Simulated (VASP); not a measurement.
# TePb: single point with PBE

Crystal: TePb.

```
CELL_PARAMETERS angstrom
4.00229 0.00000 0.00000
0.00000 4.00229 0.00000
0.00000 0.00000 4.00229
ATOMIC_POSITIONS crystal
Pb 0.00000 0.00000 0.00000
Te 0.50000 0.50000 0.50000
```

| Item | Value |
| --- | --- |
| Program | VASP 6.6.1 |
| Task | single point |
| Functional | PBE |
| Potentials or basis | VASP PAW PBE potentials, release 64 (Pb_d, Te) |
| Cutoff | 500 eV |
| k mesh | 5 × 5 × 5 |
| Occupations | fermi-dirac, width 0.05 eV |
| Spin | non-collinear spin, zero start, spin-orbit coupling |
| Starting moments | [[0.0, 0.0, 0.0], [0.0, 0.0, 0.0]] μB |

The pressure is 0.0 GPa. The net moment is 0.00 μB per cell. The valence electrons inside the program's atomic spheres are Pb 11.84; Te 3.35.

Moments on the atoms (μB; x, y, z):
```
Pb  0.00 0.00 0.00
Te  0.00 0.00 0.00
```

Run time: 43 s on 1 thread of Intel(R) Xeon(R) Platinum 8259CL CPU @ 2.50GHz (Skylake/Cascade Lake), on a shared host, peak memory 0.28 GiB.
